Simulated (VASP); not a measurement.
# Ir (P4/mmm) in VASP: further runs, part 2 of 2

VASP 6.6.1.

**3. Electric field gradients, PBE (x and y stretched by -4 %, z held)**

INCAR reads:

```
PREC     = Accurate       # precision mode
ENCUT    = 400            # plane-wave cutoff, eV
EDIFF    = 1E-8           # SCF threshold, eV
ISMEAR   = -1             # smearing method
SIGMA    = 0.05           # smearing width, eV
LREAL    = F              # projectors in reciprocal space
LASPH    = T              # aspherical terms in the spheres
NELM     = 120            # most SCF steps
ALGO     = Normal         # electronic algorithm
ISIF     = 2              # what is computed and relaxed
LWAVE    = F              # write WAVECAR
LCHARG   = F              # write CHGCAR
GGA      = PE             # functional
LEFG     = T            
NBANDS   = 10             # bands
GGA_COMPAT= F
```

KPOINTS reads:

```
regular mesh
0
Gamma
  14 14 14
```

POSCAR reads:

```
Ir
1.0
    2.4673544290      0.0000000000      0.0000000000
    0.0000000000      2.4673544290      0.0000000000
    0.0000000000      0.0000000000      2.5701608635
Ir
1
Direct
    0.0000000000      0.0000000000      0.0000000000
```

Potentials or basis: VASP PAW PBE potentials, release 64 (Ir).

Launch:

```console
$ cat potpaw_PBE.64/Ir/POTCAR > POTCAR
$ mpirun -np 1 vasp_std > vasp.out
```

OUTCAR:

```text
PREC = Accurate
   ENCUT = 400
   EDIFF = 1E-8
   ISMEAR = -1
   LREAL = F
   LASPH = T
   NELM = 120
   ISIF = 2
   GGA = PE

 ion  position               nearest neighbor table
   1  0.000  0.000  0.000-

  LATTYP: Found a simple tetragonal cell.
 ALAT       =     2.4673544290
 C/A-ratio  =     1.0416666666

  Lattice vectors:

 A1 = (   2.4673544290,   0.0000000000,   0.0000000000)
 A2 = (   0.0000000000,   2.4673544290,   0.0000000000)
 A3 = (   0.0000000000,   0.0000000000,   2.5701608635)

Analysis of symmetry for initial positions (statically):
=====================================================================
 Subroutine PRICEL returns:
 Original cell was already a primitive cell.

 Routine SETGRP: Setting up the symmetry group for a
 simple tetragonal supercell.

 Subroutine GETGRP returns: Found 16 space group operations
 (whereof 16 operations were pure point group operations)
 out of a pool of 16 trial point group operations.

The static configuration has the point symmetry D_4h.

Analysis of symmetry for dynamics (positions and initial velocities):
=====================================================================
 Subroutine PRICEL returns:
 Original cell was already a primitive cell.

 Routine SETGRP: Setting up the symmetry group for a
 simple tetragonal supercell.

 Subroutine GETGRP returns: Found 16 space group operations
 (whereof 16 operations were pure point group operations)
 out of a pool of 16 trial point group operations.

The dynamic configuration has the point symmetry D_4h.

 Subroutine INISYM returns: Found 16 space group operations
 (whereof 16 operations are pure point group operations),
 and found     1 'primitive' translations

----------------------------------------------------------------------------------------

                                     Primitive cell

  volume of cell :      15.6467

  direct lattice vectors                    reciprocal lattice vectors
     2.467354429  0.000000000  0.000000000     0.405292401  0.000000000  0.000000000
     0.000000000  2.467354429  0.000000000     0.000000000  0.405292401  0.000000000
     0.000000000  0.000000000  2.570160863     0.000000000  0.000000000  0.389080705

  length of vectors
     2.467354429  2.467354429  2.570160863     0.405292401  0.405292401  0.389080705

  position of ions in fractional coordinates (direct lattice)
     0.000000000  0.000000000  0.000000000

  ion indices of the primitive-cell ions
   primitive index   ion index
                 1           1

----------------------------------------------------------------------------------------

 KPOINTS: regular mesh

Automatic generation of k-mesh.
 Grid dimensions read from file:
 generate k-points for:   14   14   14

 Generating k-lattice:
[... 67 lines left out ...]
   NFREE  =      0    steps in history (QN), initial steepest desc. (CG)
   ISIF   =      2    stress and relaxation
   ISYM   =      2    0-nonsym 1-usesym 2-fastsym
   POTIM  = 0.5000    time-step for ionic-motion
   TEBEG  =    0.0;   TEEND  =   0.0 temperature during run
   PSTRESS=    0.0 pullay stress
   NELECT =       9.0000    total number of electrons
   NUPDOWN=      -1.0000    fix difference up-down
   EMIN   =  10.00;   EMAX   =-10.00  energy-range for DOS
   EFERMI =   0.00;   METHOD = LEGACY
   ISMEAR =    -1;   SIGMA  =   0.05  broadening in eV -4-tet -1-fermi 0-gaus
   EFERMI_NEDOS =   21; number of points for ismear=-14 and -15
   IALGO  =     38    algorithm
   IMIX   =      4    mixing-type and parameters
     AMIX     =   0.40;   BMIX     =  1.00
     AMIX_MAG =   1.60;   BMIX_MAG =  1.00
  volume/ion in A,a.u.               =      15.65       105.59
  Fermi-wavevector in a.u.,A,eV,Ry     =   1.361490  2.572844 25.220517  1.853656
  Thomas-Fermi vector in A             =   2.488062
   LORBIT       =      0    0 simple, 1 ext, 2 COOP (PROOUT), +10 PAW based schemes
   GGA     = PE    functional components
   LHFCALC =     F    Hartree Fock is set to
   AEXX    =    0.0000 exact exchange contribution
   IVDW    =     0    specifies the selected vdW correction
   LEPSILON=     F    determine dielectric tensor
   LRPA    =     F    only Hartree local field effects (RPA)
 non-spin polarized calculation
  energy-cutoff  :      400.00
  volume of cell :       15.65
 maximum number of plane-waves:       300
   NGX =  9   NGY =  9   NGZ =  9

 number of electron       8.9999999 magnetization

 Free energy of the ion-electron system (eV)
  ---------------------------------------------------
  ext. energy  EPLUGINS =         0.00000000
  ---------------------------------------------------
  free energy    TOTEN  =        -7.75139636 eV

  energy without entropy =       -7.74119384  energy(sigma->0) =       -7.74629510

 E-fermi :   8.6736     XC(G=0): -13.2176

 val. band max:        8.6604364800   @ k =   0.5000   0.0714   0.0000
 cond. band min:       8.6929550111   @ k =   0.2857   0.0000   0.2857
 fundamental gap:      0.0325185312
 Fermi energy:         8.6736158367

 k-point     1 :       0.0000    0.0000    0.0000
  band No.  band energies     occupation
      1      -1.1907      2.00000
      2       1.8155      2.00000
      3       2.1349      2.00000
      4      10.0319      0.00000
      5      10.0319      0.00000
      6      10.3794      0.00000
      7      23.5917      0.00000
      8      25.4099      0.00000
      9      25.4099      0.00000
     10      31.0280      0.00000
[... 287 lines left out ...]
 k-point    24 :       0.3571    0.2143    0.0000
  band No.  band energies     occupation
      1       2.5669      2.00000
      2       3.7732      2.00000
      3       5.2226      2.00000
      4       7.2627      2.00000
      5       8.5638      1.79969
      6       8.8663      0.04150
      7      17.8955      0.00000
      8      24.1902      0.00000
      9      27.5570      0.00000
     10      31.9162      0.00000

 [... further k-points ...]

------------------------ aborting loop because EDIFF is reached ----------------------------------------

  FORCE on cell =-STRESS in cart. coord.  units (eV):
  Direction    XX          YY          ZZ          XY          YZ          ZX
  --------------------------------------------------------------------------------------
  -------------------------------------------------------------------------------------
  Total        3.1953088      3.1953088      1.2409714      0.0000000      0.0000000      0.0000000
  in kB      327.1900117    327.1900117    127.0717347      0.0000000      0.0000000      0.0000000
  external PRESSURE =     260.4839194 kB  Pullay stress =       0.0000000 kB

 VOLUME and BASIS-vectors are now :
 -----------------------------------------------------------------------------
  energy-cutoff  :      400.00
  volume of cell :       15.65
      direct lattice vectors                 reciprocal lattice vectors
     2.467354429  0.000000000  0.000000000     0.405292401  0.000000000  0.000000000
     0.000000000  2.467354429  0.000000000     0.000000000  0.405292401  0.000000000
     0.000000000  0.000000000  2.570160863     0.000000000  0.000000000  0.389080705

 POSITION                                       TOTAL-FORCE (eV/Angst)
 -----------------------------------------------------------------------------------
      0.00000      0.00000      0.00000         0.000000      0.000000      0.000000
 -----------------------------------------------------------------------------------
    total drift:                                0.000000     -0.000000      0.000000

  FREE ENERGIE OF THE ION-ELECTRON SYSTEM (eV)
  ---------------------------------------------------
  free  energy   TOTEN  =        -7.7513963612 eV

  energy  without entropy=       -7.7411938383  energy(sigma->0) =       -7.74629510

 Electric field gradients (V/A^2)
---------------------------------------------------------------------
 ion       V_xx      V_yy      V_zz      V_xy      V_xz      V_yz
---------------------------------------------------------------------
   1     -17.480   -17.480    34.960     0.000     0.000    -0.000
---------------------------------------------------------------------

 Electric field gradients after diagonalization (V/A^2)
 (convention: |V_zz| > |V_xx| > |V_yy|)
----------------------------------------------------------------------
 ion       V_xx      V_yy      V_zz     asymmetry (V_yy - V_xx)/ V_zz
----------------------------------------------------------------------
   1     -17.480   -17.480    34.960       0.000
----------------------------------------------------------------------

           NMR quadrupolar parameters

 Cq : quadrupolar parameter    Cq=e*Q*V_zz/h
 eta: asymmetry parameters     (V_yy - V_xx)/ V_zz
 Q  : nuclear electric quadrupole moment in mb (millibarn)
----------------------------------------------------------------------
 ion       Cq(MHz)       eta       Q (mb)
----------------------------------------------------------------------
   1       0.085       0.000       1.000
----------------------------------------------------------------------
```

Run time: 19 s. Hardware: 1 thread of Intel Xeon 8481C, shared host; peak memory 0.14 GiB.

What came out:

```yaml
Free_energy: -7.7514 eV
Pressure: 26.0 GPa
Band_gap_on_the_k_mesh: zero (an odd number of electrons rules out a gap without spin polarisation)
Largest_electric_field_gradient_by_atom: Ir +35.0 V/Å²
```

Levels at points of the mesh, in eV from the Fermi level:
| k point | band 1 | band 2 | band 3 | band 4 | band 5 | band 6 | band 7 | band 8 |
| --- | --- | --- | --- | --- | --- | --- | --- | --- |
| (0.00, 0.00, 0.00) | -9.86 | -6.86 | -6.54 | 1.36 | 1.36 | 1.71 | 14.92 | 16.74 |
| (0.50, 0.00, 0.00) | -6.62 | -5.66 | -2.18 | -1.62 | -1.06 | 1.72 | 7.06 | 16.10 |
| (0.50, 0.50, 0.00) | -7.45 | -4.65 | -1.49 | -1.49 | 4.17 | 5.02 | 5.02 | 13.28 |
| (0.00, 0.00, 0.50) | -7.10 | -6.21 | -1.48 | -1.26 | -1.26 | 1.95 | 5.60 | 16.81 |
| (0.50, 0.00, 0.50) | -7.15 | -5.48 | -1.14 | -0.62 | 3.57 | 4.41 | 4.50 | 12.28 |
| (0.50, 0.50, 0.50) | -6.27 | -5.65 | -5.65 | 3.69 | 4.33 | 8.98 | 11.37 | 11.58 |

Electric field gradients, principal values (V/Å²):
```tsv
atom	least	middle	greatest (by size)
1 Ir	-17.480	-17.480	34.960
```

Caveat: the cell differs from its parent crystal (x and y stretched by -4 %, z held); the stress differs along the axes, from 13 to 33 GPa; without QUAD_EFG the Cq values of the log hold for a quadrupole moment of 1 mb, not for the nuclei; spin-orbit coupling is left out, which moves the levels of the heavy elements.

The gap in the log of VASP goes by the Fermi energy; the results here count the filled bands.